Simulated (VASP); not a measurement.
# Si3Ge (Fm-3m) in VASP: a series of runs

The runs below take Si3Ge through single point, with PBE.

Everything below comes from runs of VASP 6.6.1. Logs are shortened: lines on timing, memory, paths and dates and some standing lists are left out, and cuts for length are marked.

**1. The cell of the first run**

The structure is cubic, space group Fm-3m (No. 225). The conventional cell has a = 6.348 Å, b = 6.348 Å, c = 6.348 Å, α = 90.00°, β = 90.00°, γ = 90.00°. Si (site symmetry -43m) has 10 Si at 2.75 to 3.17 Å and 4 Ge at 2.75 Å within 3.6 Å. Si (site symmetry m-3m) has 8 Si at 2.75 Å and 6 Ge at 3.17 Å within 3.6 Å. Within 3.6 Å of Ge (site symmetry m-3m) lie 14 Si at 2.75 to 3.17 Å.

The cell was generated, and may not be a known phase.

**2. Single point, PBE**

File INCAR:

```
SYSTEM = Si3Ge
  PREC = Accurate
  ENCUT = 500
  EDIFF = 1E-6
  ISMEAR = 0
  SIGMA = 0.1
  LREAL = .FALSE.
  LASPH = .TRUE.
  NELM = 120
  ALGO = Normal
  ISIF = 2
  LWAVE = .FALSE.
  LCHARG = .FALSE.
  GGA = PE
  NBANDS = 21
  GGA_COMPAT = .FALSE.
```

File KPOINTS:

```
regular mesh
0
G
  4 4 4
  0 0 0
```

File POSCAR:

```
Si3Ge
1.0
    0.0000000000      3.1741085325      3.1741085325
    3.1741085325      0.0000000000      3.1741085325
    3.1741085325      3.1741085325      0.0000000000
Si Ge
3 1
Direct
    0.2500000000      0.2500000000      0.2500000000
    0.7500000000      0.7500000000      0.7500000000
    0.5000000000      0.5000000000      0.5000000000
    0.0000000000      0.0000000000      0.0000000000
```

Potentials or basis: VASP PAW PBE potentials, release 64 (Si, Ge_d).

Launch:

```
> cat potpaw_PBE.64/Si/POTCAR potpaw_PBE.64/Ge_d/POTCAR > POTCAR
> mpirun -np 1 vasp_std > vasp.out
```

OUTCAR:

```text
SYSTEM = Si3Ge
   PREC = Accurate
   ENCUT = 500
   EDIFF = 1E-6
   ISMEAR = 0
   LREAL = .FALSE.
   LASPH = .TRUE.
   NELM = 120
   ISIF = 2
   GGA = PE

 ion  position               nearest neighbor table
   1  0.250  0.250  0.250-   4 2.75   4 2.75   4 2.75   3 2.75   4 2.75   3 2.75   3 2.75   3 2.75

   2  0.750  0.750  0.750-   3 2.75   3 2.75   3 2.75   3 2.75   4 2.75   4 2.75   4 2.75   4 2.75

   3  0.500  0.500  0.500-   1 2.75   1 2.75   1 2.75   1 2.75   2 2.75   2 2.75   2 2.75   2 2.75

   4  0.000  0.000  0.000-   2 2.75   2 2.75   2 2.75   1 2.75   2 2.75   1 2.75   1 2.75   1 2.75

  LATTYP: Found a face centered cubic cell.
 ALAT       =     6.3482170650

  Lattice vectors:

 A1 = (   0.0000000000,   3.1741085325,   3.1741085325)
 A2 = (   3.1741085325,   0.0000000000,   3.1741085325)
 A3 = (   3.1741085325,   3.1741085325,   0.0000000000)

Analysis of symmetry for initial positions (statically):
=====================================================================
 Subroutine PRICEL returns:
 Original cell was already a primitive cell.

 Routine SETGRP: Setting up the symmetry group for a
 face centered cubic supercell.

 Subroutine GETGRP returns: Found 48 space group operations
 (whereof 48 operations were pure point group operations)
 out of a pool of 48 trial point group operations.

The static configuration has the point symmetry O_h .

Analysis of symmetry for dynamics (positions and initial velocities):
=====================================================================
 Subroutine PRICEL returns:
 Original cell was already a primitive cell.

 Routine SETGRP: Setting up the symmetry group for a
 face centered cubic supercell.

 Subroutine GETGRP returns: Found 48 space group operations
 (whereof 48 operations were pure point group operations)
 out of a pool of 48 trial point group operations.

The dynamic configuration has the point symmetry O_h .

 Subroutine INISYM returns: Found 48 space group operations
 (whereof 48 operations are pure point group operations),
 and found     1 'primitive' translations

----------------------------------------------------------------------------------------

                                     Primitive cell

  volume of cell :      63.9581

[... 72 lines left out ...]
   LASPH  =      T    aspherical Exc in radial PAW
   ENCUT  =  500.0 eV  36.75 Ry    6.06 a.u.   8.18  8.18  8.18*2*pi/ulx,y,z
   NELM   =    120;   NELMIN=  2; NELMDL= -5     # of ELM steps
   EDIFF  = 0.1E-05   stopping-criterion for ELM
   LREAL  =      F    real-space projection
   EDIFFG = 0.1E-04   stopping-criterion for IOM
   NSW    =      0    number of steps for IOM
   IBRION =     -1    ionic relax: 0-MD 1-quasi-New 2-CG
   NFREE  =      0    steps in history (QN), initial steepest desc. (CG)
   ISIF   =      2    stress and relaxation
   ISYM   =      2    0-nonsym 1-usesym 2-fastsym
   POTIM  = 0.5000    time-step for ionic-motion
   TEBEG  =    0.0;   TEEND  =   0.0 temperature during run
   PSTRESS=    0.0 pullay stress
   NELECT =      26.0000    total number of electrons
   NUPDOWN=      -1.0000    fix difference up-down
   EMIN   =  10.00;   EMAX   =-10.00  energy-range for DOS
   EFERMI =   0.00;   METHOD = LEGACY
   ISMEAR =     0;   SIGMA  =   0.10  broadening in eV -4-tet -1-fermi 0-gaus
   EFERMI_NEDOS =   21; number of points for ismear=-14 and -15
   IALGO  =     38    algorithm
   IMIX   =      4    mixing-type and parameters
     AMIX     =   0.40;   BMIX     =  1.00
     AMIX_MAG =   1.60;   BMIX_MAG =  1.00
  volume/ion in A,a.u.               =      15.99       107.90
  Fermi-wavevector in a.u.,A,eV,Ry     =   1.212739  2.291745 20.010592  1.470737
  Thomas-Fermi vector in A             =   2.348214
   LORBIT       =      0    0 simple, 1 ext, 2 COOP (PROOUT), +10 PAW based schemes
   GGA     = PE    functional components
   LHFCALC =     F    Hartree Fock is set to
   AEXX    =    0.0000 exact exchange contribution
   IVDW    =     0    specifies the selected vdW correction
   LEPSILON=     F    determine dielectric tensor
   LRPA    =     F    only Hartree local field effects (RPA)
 non-spin polarized calculation
 Gauss-broadening in eV      SIGMA  =   0.10
  energy-cutoff  :      500.00
  volume of cell :       63.96
 maximum number of plane-waves:      1639
 NGX is ok and might be reduce to    36

 number of electron      26.0000002 magnetization

 Free energy of the ion-electron system (eV)
  ---------------------------------------------------
  ext. energy  EPLUGINS =         0.00000000
  ---------------------------------------------------
  free energy    TOTEN  =       -18.74816764 eV

  energy without entropy =      -18.73047601  energy(sigma->0) =      -18.73932182

 E-fermi :   8.4907     XC(G=0): -11.1367

 val. band max:        8.4439601678   @ k =   0.5000   0.2500   0.0000
 cond. band min:       8.6668082735   @ k =   0.2500   0.0000   0.0000
 fundamental gap:      0.2228481057
 Fermi energy:         8.4906729013

 k-point     1 :       0.0000    0.0000    0.0000
  band No.  band energies     occupation
      1     -15.9371      2.00000
      2     -15.9371      2.00000
      3     -15.9371      2.00000
      4     -15.9234      2.00000
      5     -15.9234      2.00000
      6      -4.9963      2.00000
[... 181 lines left out ...]
     20      14.6436      0.00000
     21      14.9167      0.00000

------------------------ aborting loop because EDIFF is reached ----------------------------------------

  FORCE on cell =-STRESS in cart. coord.  units (eV):
  Direction    XX          YY          ZZ          XY          YZ          ZX
  --------------------------------------------------------------------------------------
  -------------------------------------------------------------------------------------
  Total       -0.0785339     -0.0785339     -0.0785339      0.0000000      0.0000000     -0.0000000
  in kB       -1.9673081     -1.9673081     -1.9673081      0.0000000      0.0000000     -0.0000000
  external PRESSURE =      -1.9673081 kB  Pullay stress =       0.0000000 kB

 VOLUME and BASIS-vectors are now :
 -----------------------------------------------------------------------------
  energy-cutoff  :      500.00
  volume of cell :       63.96
      direct lattice vectors                 reciprocal lattice vectors
     0.000000000  3.174108533  3.174108533    -0.157524544  0.157524544  0.157524544
     3.174108533  0.000000000  3.174108533     0.157524544 -0.157524544  0.157524544
     3.174108533  3.174108533  0.000000000     0.157524544  0.157524544 -0.157524544

 POSITION                                       TOTAL-FORCE (eV/Angst)
 -----------------------------------------------------------------------------------
      1.58705      1.58705      1.58705         0.000000      0.000000     -0.000000
      4.76116      4.76116      4.76116        -0.000000     -0.000000      0.000000
      3.17411      3.17411      3.17411         0.000000     -0.000000      0.000000
      0.00000      0.00000      0.00000         0.000000     -0.000000      0.000000
 -----------------------------------------------------------------------------------
    total drift:                               -0.000000      0.000000      0.000000

  FREE ENERGIE OF THE ION-ELECTRON SYSTEM (eV)
  ---------------------------------------------------
  free  energy   TOTEN  =       -18.7481676427 eV

  energy  without entropy=      -18.7304760058  energy(sigma->0) =      -18.73932182
```

OSZICAR:

```text
N       E                     dE             d eps       ncg     rms          rms(c)
DAV:   1     0.146021845365E+03    0.14602E+03   -0.11787E+04   436   0.217E+03
DAV:   2     0.302218441143E+01   -0.14300E+03   -0.13648E+03   364   0.572E+02
DAV:   3    -0.181875254994E+02   -0.21210E+02   -0.20790E+02   412   0.101E+02
DAV:   4    -0.188063278405E+02   -0.61880E+00   -0.61833E+00   420   0.168E+01
DAV:   5    -0.188179680533E+02   -0.11640E-01   -0.11639E-01   405   0.288E+00    0.406E+00
DAV:   6    -0.187699074192E+02    0.48061E-01   -0.45104E-02   446   0.261E+00    0.227E+00
DAV:   7    -0.187487710224E+02    0.21136E-01   -0.33628E-02   430   0.144E+00    0.184E-01
DAV:   8    -0.187481749357E+02    0.59609E-03   -0.25940E-03   443   0.638E-01    0.114E-01
DAV:   9    -0.187481662451E+02    0.86906E-05   -0.17683E-04   371   0.898E-02    0.529E-02
DAV:  10    -0.187481684315E+02   -0.21864E-05   -0.92305E-06   414   0.192E-02    0.115E-02
DAV:  11    -0.187481676427E+02    0.78886E-06   -0.65895E-07   233   0.520E-03
   1 F= -.18748168E+02 E0= -.18739322E+02  d E =-.176916E-01
```

Run time: 14 s. Hardware: 1 thread of Intel Xeon 8481C, shared host; peak memory 0.2 GiB.

What came out:

| Property | Result |
| --- | --- |
| Free energy | -18.7482 eV |
| Pressure | -0.2 GPa |
| Band gap on the k mesh | zero (bands 13 and 14 overlap by 5.23 eV) |

Caveat: the k points lie up to 0.43 Å⁻¹ apart, too coarse for converged energies and pressures of a metal.

[end of part 1 of 2]

The gap in the log of VASP goes by the Fermi energy; the results here count the filled bands.